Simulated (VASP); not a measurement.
# La2AlCo2C (Immm) in VASP: further runs

La2AlCo2C is run at these levels: PBE; tasks: single point.

Everything below comes from runs of VASP 6.6.1. Logs are shortened: lines on timing, memory, paths and dates and some standing lists are left out, and cuts for length are marked.

### Step 1. The cell of the first run

The structure is orthorhombic, space group Immm (No. 71). The conventional cell has a = 4.193 Å, b = 6.098 Å, c = 9.001 Å, α = 90.00°, β = 90.00°, γ = 90.00°. Within 3.6 Å of La (site symmetry mm2) lie 2 C at 2.72 Å and 6 Co at 3.05 to 3.24 Å and 1 La at 3.46 Å and 4 Al at 3.47 to 3.51 Å. Within 3.2 Å of Al (site symmetry mmm) lie 4 Co at 2.46 Å. Within 2.6 Å of Co (site symmetry m2m) lie 1 C at 1.77 Å and 2 Al at 2.46 Å and 1 Co at 2.56 Å. C (site symmetry mmm) has 2 Co at 1.77 Å within 2.4 Å.

### Step 2. Single point, PBE

File INCAR:

```
PREC = Accurate ; ENCUT = 520
EDIFF = 1E-6 ; ISMEAR = 0
SIGMA = 0.05 ; LREAL = Auto
LASPH = True ; NELM = 100
ALGO = Normal ; ISIF = 2
LWAVE = False ; LCHARG = True
GGA = PE ; LELF = True
LVHAR = True ; NBANDS = 112
```

File KPOINTS:

```
regular mesh
0
Gamma
  3 3 3
```

File POSCAR:

```
La2AlCo2C
1.0
   -4.1929989189     -6.0979789139      0.0000000000
   -4.1929989189      6.0979789139      0.0000000000
    0.0000000000      0.0000000000     -9.0005369941
La Al Co C
8 4 8 4
Direct
    0.2500000000      0.7500000000      0.3079015083
    0.2500000000      0.2500000000      0.8079015083
    0.7500000000      0.2500000000      0.3079015083
    0.7500000000      0.7500000000      0.8079015083
    0.2500000000      0.2500000000      0.1920984917
    0.2500000000      0.7500000000      0.6920984917
    0.7500000000      0.7500000000      0.1920984917
    0.7500000000      0.2500000000      0.6920984917
    0.0000000000      0.0000000000      0.5000000000
    0.0000000000      0.5000000000      1.0000000000
    0.5000000000      0.5000000000      0.5000000000
    0.5000000000      0.0000000000      1.0000000000
    0.3549244613      0.6450755387      0.0000000000
    0.3549244613      0.1450755387      0.5000000000
    0.8549244613      0.1450755387      0.0000000000
    0.8549244613      0.6450755387      0.5000000000
    0.1450755387      0.8549244613      0.0000000000
    0.1450755387      0.3549244613      0.5000000000
    0.6450755387      0.3549244613      0.0000000000
    0.6450755387      0.8549244613      0.5000000000
    0.0000000000      0.0000000000      0.0000000000
    0.0000000000      0.5000000000      0.5000000000
    0.5000000000      0.5000000000      0.0000000000
    0.5000000000      0.0000000000      0.5000000000
```

Potentials or basis: VASP PAW PBE potentials, release 64 (La, Al, Co, C).

Command:

```sh
$ cat potpaw_PBE.64/La/POTCAR potpaw_PBE.64/Al/POTCAR potpaw_PBE.64/Co/POTCAR potpaw_PBE.64/C/POTCAR > POTCAR
$ mpirun -np 1 vasp_std > vasp.out
```

OUTCAR:

```text
PREC = Accurate
   ENCUT = 520
   EDIFF = 1E-6
   ISMEAR = 0
   LREAL = Auto
   LASPH = True
   NELM = 100
   ISIF = 2
   GGA = PE

 ion  position               nearest neighbor table
   1  0.250  0.750  0.308-  22 2.72  24 2.72  13 3.05  17 3.05  18 3.24  20 3.24  16 3.24  14 3.24
                             6 3.46  10 3.47  12 3.47  11 3.51   9 3.51
   2  0.250  0.250  0.808-  21 2.72  23 2.72  14 3.05  18 3.05  13 3.24  19 3.24  15 3.24  17 3.24
                             5 3.46   9 3.47  11 3.47  10 3.51  12 3.51
   3  0.750  0.250  0.308-  22 2.72  24 2.72  15 3.05  19 3.05  14 3.24  20 3.24  16 3.24  18 3.24
                             8 3.46  10 3.47  12 3.47  11 3.51   9 3.51
   4  0.750  0.750  0.808-  21 2.72  23 2.72  16 3.05  20 3.05  19 3.24  15 3.24  13 3.24  17 3.24
                             7 3.46   9 3.47  11 3.47  10 3.51  12 3.51
   5  0.250  0.250  0.192-  21 2.72  23 2.72  14 3.05  18 3.05  13 3.24  19 3.24  15 3.24  17 3.24
                             2 3.46   9 3.47  11 3.47  10 3.51  12 3.51
   6  0.250  0.750  0.692-  22 2.72  24 2.72  13 3.05  17 3.05  18 3.24  20 3.24  16 3.24  14 3.24
                             1 3.46  10 3.47  12 3.47  11 3.51   9 3.51
   7  0.750  0.750  0.192-  21 2.72  23 2.72  16 3.05  20 3.05  19 3.24  15 3.24  13 3.24  17 3.24
                             4 3.46   9 3.47  11 3.47  10 3.51  12 3.51
   8  0.750  0.250  0.692-  22 2.72  24 2.72  15 3.05  19 3.05  14 3.24  20 3.24  16 3.24  18 3.24
                             3 3.46  10 3.47  12 3.47  11 3.51   9 3.51
   9  0.000  0.000  0.500-  14 2.46  16 2.46  18 2.46  20 2.46   2 3.47   4 3.47   5 3.47   7 3.47
[... 13 lines left out ...]
  16  0.855  0.645  0.500-  22 1.77  11 2.46   9 2.46  20 2.56   4 3.05   7 3.05   1 3.24   6 3.24
                             3 3.24   8 3.24
  17  0.145  0.855  0.000-  21 1.77  12 2.46  10 2.46  13 2.56   1 3.05   6 3.05   4 3.24   5 3.24
                             2 3.24   7 3.24
  18  0.145  0.355  0.500-  22 1.77  11 2.46   9 2.46  14 2.56   2 3.05   5 3.05   3 3.24   1 3.24
                             6 3.24   8 3.24
  19  0.645  0.355  0.000-  23 1.77  12 2.46  10 2.46  15 2.56   3 3.05   8 3.05   4 3.24   5 3.24
                             7 3.24   2 3.24
  20  0.645  0.855  0.500-  24 1.77  11 2.46   9 2.46  16 2.56   4 3.05   7 3.05   1 3.24   6 3.24
                             3 3.24   8 3.24
  21  0.000  0.000  0.000-  15 1.77  17 1.77   5 2.72   7 2.72   2 2.72   4 2.72
  22  0.000  0.500  0.500-  16 1.77  18 1.77   6 2.72   8 2.72   1 2.72   3 2.72
  23  0.500  0.500  0.000-  13 1.77  19 1.77   5 2.72   7 2.72   2 2.72   4 2.72
  24  0.500  0.000  0.500-  14 1.77  20 1.77   6 2.72   8 2.72   1 2.72   3 2.72

  LATTYP: Found a base centered orthorhombic cell.
 ALAT       =     8.3859978378
 B/A-ratio  =     1.4543239891
 C/A-ratio  =     1.0732815782

  Lattice vectors:

 A1 = (  -4.1929989189,  -6.0979789139,   0.0000000000)
 A2 = (  -4.1929989189,   6.0979789139,   0.0000000000)
 A3 = (   0.0000000000,   0.0000000000,  -9.0005369941)

Analysis of symmetry for initial positions (statically):
=====================================================================
 Subroutine PRICEL returns following result:

  LATTYP: Found a body centered orthorhombic cell.
 ALAT       =     4.1929989189
 B/A-ratio  =     1.4543239891
 C/A-ratio  =     2.1465631564

  Lattice vectors:

 A1 = (   2.0964994594,  -3.0489894570,   4.5002684971)
 A2 = (  -2.0964994595,   3.0489894570,   4.5002684971)
 A3 = (  -2.0964994594,  -3.0489894570,  -4.5002684971)

   4 primitive cells build up your supercell.

 Routine SETGRP: Setting up the symmetry group for a
 base centered orthorhombic supercell.

 Subroutine GETGRP returns: Found  8 space group operations
 (whereof  8 operations were pure point group operations)
 out of a pool of  8 trial point group operations.

The static configuration has the point symmetry D_2h.

Analysis of symmetry for dynamics (positions and initial velocities):
=====================================================================
 Subroutine PRICEL returns following result:

  LATTYP: Found a body centered orthorhombic cell.
 ALAT       =     4.1929989189
 B/A-ratio  =     1.4543239891
 C/A-ratio  =     2.1465631564

  Lattice vectors:

 A1 = (   2.0964994594,  -3.0489894570,   4.5002684971)
 A2 = (  -2.0964994595,   3.0489894570,   4.5002684971)
 A3 = (  -2.0964994594,  -3.0489894570,  -4.5002684971)

   4 primitive cells build up your supercell.

 Routine SETGRP: Setting up the symmetry group for a
 base centered orthorhombic supercell.

 Subroutine GETGRP returns: Found  8 space group operations
[... 43 lines left out ...]

Automatic generation of k-mesh.
 Grid dimensions read from file:
 generate k-points for:    3    3    3

 Generating k-lattice:

  Cartesian coordinates                     Fractional coordinates (reciprocal lattice)
    -0.039748798 -0.027331460  0.000000000     0.333333333  0.000000000  0.000000000
    -0.039748798  0.027331460  0.000000000     0.000000000  0.333333333  0.000000000
     0.000000000  0.000000000 -0.037034827     0.000000000  0.000000000  0.333333333

  Length of vectors
     0.048238736  0.048238736  0.037034827

  Shift w.r.t. Gamma in fractional coordinates (k-lattice)
     0.000000000  0.000000000  0.000000000

 Subroutine IBZKPT returns following result:
 ===========================================

 Found      8 irreducible k-points:

 Following reciprocal coordinates:
            Coordinates               Weight
  0.000000  0.000000  0.000000      1.000000
  0.333333 -0.000000  0.000000      4.000000
  0.333333  0.333333  0.000000      2.000000
 -0.333333  0.333333  0.000000      2.000000
  0.000000  0.000000  0.333333      2.000000
  0.333333 -0.000000  0.333333      8.000000
  0.333333  0.333333  0.333333      4.000000
 -0.333333  0.333333  0.333333      4.000000
   k-points           NKPTS =      8   k-points in BZ     NKDIM =      8   number of bands    NBANDS=    112
   number of dos      NEDOS =    301   number of ions     NIONS =     24
   total plane-waves  NPLWV = 219520
   dimension x,y,z NGX =    56 NGY =   56 NGZ =   70
   dimension x,y,z NGXF=   112 NGYF=  112 NGZF=  140
   ions per type =               8   4   8   4
   NGX,Y,Z   is equivalent  to a cutoff of  12.58, 12.58, 12.93 a.u.
   NGXF,Y,Z  is equivalent  to a cutoff of  25.16, 25.16, 25.86 a.u.
 SYSTEM =  unknown system
   PREC   = accura    normal or accurate (medium, high low for compatibility)
   ISTART =      0    job   : 0-new  1-cont  2-samecut
   ICHARG =      2    charge: 1-file 2-atom 10-const
   ISPIN  =      1    spin polarized calculation?
   LNONCOLLINEAR =      F non collinear calculations
   LSORBIT =      F    spin-orbit coupling
   LASPH  =      T    aspherical Exc in radial PAW
   ENCUT  =  520.0 eV  38.22 Ry    6.18 a.u.  13.76 13.76 16.74*2*pi/ulx,y,z
   NELM   =    100;   NELMIN=  2; NELMDL= -5     # of ELM steps
   EDIFF  = 0.1E-05   stopping-criterion for ELM
   LREAL  =      T    real-space projection
   EDIFFG = 0.1E-04   stopping-criterion for IOM
   NSW    =      0    number of steps for IOM
   IBRION =     -1    ionic relax: 0-MD 1-quasi-New 2-CG
   NFREE  =      0    steps in history (QN), initial steepest desc. (CG)
   ISIF   =      2    stress and relaxation
   ISYM   =      2    0-nonsym 1-usesym 2-fastsym
   POTIM  = 0.5000    time-step for ionic-motion
   TEBEG  =    0.0;   TEEND  =   0.0 temperature during run
   PSTRESS=    0.0 pullay stress
   NELECT =     188.0000    total number of electrons
   NUPDOWN=      -1.0000    fix difference up-down
   EMIN   =  10.00;   EMAX   =-10.00  energy-range for DOS
   EFERMI =   0.00;   METHOD = LEGACY
   ISMEAR =     0;   SIGMA  =   0.05  broadening in eV -4-tet -1-fermi 0-gaus
   EFERMI_NEDOS =   21; number of points for ismear=-14 and -15
   IALGO  =     38    algorithm
   IMIX   =      4    mixing-type and parameters
     AMIX     =   0.40;   BMIX     =  1.00
     AMIX_MAG =   1.60;   BMIX_MAG =  1.00
  volume/ion in A,a.u.               =      19.18       129.42
  Fermi-wavevector in a.u.,A,eV,Ry     =   1.214668  2.295391 20.074300  1.475419
  Thomas-Fermi vector in A             =   2.350081
   LORBIT       =      0    0 simple, 1 ext, 2 COOP (PROOUT), +10 PAW based schemes
   GGA     = PE    functional components
   LHFCALC =     F    Hartree Fock is set to
   AEXX    =    0.0000 exact exchange contribution
   IVDW    =     0    specifies the selected vdW correction
   LEPSILON=     F    determine dielectric tensor
   LRPA    =     F    only Hartree local field effects (RPA)
 non-spin polarized calculation
 Gauss-broadening in eV      SIGMA  =   0.05
  energy-cutoff  :      520.00
  volume of cell :      460.27
 maximum number of plane-waves:     12395
   NGX = 27   NGY = 27   NGZ = 33

 number of electron     188.0000031 magnetization

 Free energy of the ion-electron system (eV)
  ---------------------------------------------------
  ext. energy  EPLUGINS =         0.00000000
  ---------------------------------------------------
  free energy    TOTEN  =      -155.84863344 eV

  energy without entropy =     -155.83461456  energy(sigma->0) =     -155.84162400

 E-fermi :   8.4208     XC(G=0): -10.6559

 val. band max:        8.3796414150   @ k =   0.3333  -0.0000   0.0000
 cond. band min:       8.4498040248   @ k =  -0.3333   0.3333   0.0000
 fundamental gap:      0.0701626098
 Fermi energy:         8.4207765485

 k-point     1 :       0.0000    0.0000    0.0000
  band No.  band energies     occupation
      1     -24.1358      2.00000
      2     -24.0645      2.00000
      3     -24.0645      2.00000
      4     -24.0514      2.00000
      5     -24.0349      2.00000
      6     -23.9824      2.00000
[... 861 lines left out ...]
    105       9.1232      0.00000
    106       9.1830      0.00000
 [bands above 106 left out]

------------------------ aborting loop because EDIFF is reached ----------------------------------------

  FORCE on cell =-STRESS in cart. coord.  units (eV):
  Direction    XX          YY          ZZ          XY          YZ          ZX
  --------------------------------------------------------------------------------------
  -------------------------------------------------------------------------------------
  Total       -0.2267907      0.7876535     -1.4228871      0.0000000      0.0000000      0.0000000
  in kB       -0.7894537      2.7418058     -4.9530411      0.0000000      0.0000000      0.0000000
  external PRESSURE =      -1.0002297 kB  Pullay stress =       0.0000000 kB

 VOLUME and BASIS-vectors are now :
 -----------------------------------------------------------------------------
  energy-cutoff  :      520.00
  volume of cell :      460.27
      direct lattice vectors                 reciprocal lattice vectors
    -4.192998919 -6.097978914  0.000000000    -0.119246394 -0.081994380  0.000000000
    -4.192998919  6.097978914  0.000000000    -0.119246394  0.081994380  0.000000000
     0.000000000  0.000000000 -9.000536994     0.000000000  0.000000000 -0.111104482

 POSITION                                       TOTAL-FORCE (eV/Angst)
 -----------------------------------------------------------------------------------
     -4.19300      3.04899     -2.77128        -0.000000     -0.000000     -0.044695
     -2.09650      0.00000     -7.27155        -0.000000     -0.000000     -0.044695
     -4.19300     -3.04899     -2.77128         0.000000     -0.000000     -0.044695
     -6.28950      0.00000     -7.27155         0.000000     -0.000000     -0.044695
     -2.09650      0.00000     -1.72899        -0.000000     -0.000000      0.044695
     -4.19300      3.04899     -6.22926        -0.000000     -0.000000      0.044695
[... 16 lines left out ...]
     -4.19300      0.00000      0.00000         0.000000     -0.000000     -0.000000
     -2.09650     -3.04899     -4.50027         0.000000     -0.000000     -0.000000
 -----------------------------------------------------------------------------------
    total drift:                               -0.000000      0.000000      0.000000

  FREE ENERGIE OF THE ION-ELECTRON SYSTEM (eV)
  ---------------------------------------------------
  free  energy   TOTEN  =      -155.8486334440 eV

  energy  without entropy=     -155.8346145600  energy(sigma->0) =     -155.84162400
```

It took 14 min on 1 thread of Intel Xeon 6975P-C (Granite Rapids), shared host; peak memory 0.66 GiB.

What came out:

```
Free energy            : -155.8486 eV
Pressure               : -0.1 GPa
Largest force          : 0.045 eV/Å
Band gap on the k mesh : zero (bands 94 and 95 overlap by 0.20 eV)
```

Forces in eV/Å, atoms in the order of the input:
```
La   0.000  0.000 -0.045
La   0.000  0.000 -0.045
La   0.000  0.000 -0.045
La   0.000  0.000 -0.045
La   0.000  0.000  0.045
La   0.000  0.000  0.045
La   0.000  0.000  0.045
La   0.000  0.000  0.045
Al   0.000  0.000  0.000
Al   0.000  0.000  0.000
Al   0.000  0.000  0.000
Al   0.000  0.000  0.000
Co   0.000  0.025  0.000
Co   0.000  0.025  0.000
Co   0.000  0.025  0.000
Co   0.000  0.025  0.000
Co   0.000 -0.025  0.000
Co   0.000 -0.025  0.000
Co   0.000 -0.025  0.000
Co   0.000 -0.025  0.000
C    0.000  0.000  0.000
C    0.000  0.000  0.000
C    0.000  0.000  0.000
C    0.000  0.000  0.000
```

Levels at points of the mesh, in eV from the Fermi level:
```csv
k point,band 91,band 92,band 93,band 94,band 95,band 96,band 97,band 98
"(0.00, 0.00, 0.00)",-0.57,-0.57,-0.54,-0.11,-0.11,0.21,0.47,0.47
```

Caveat: spin-orbit coupling is left out, which moves the levels of the heavy elements; the run has no spin polarisation.

(Continued in part 2 of 2.)

The gap in the log of VASP goes by the Fermi energy; the results here count the filled bands.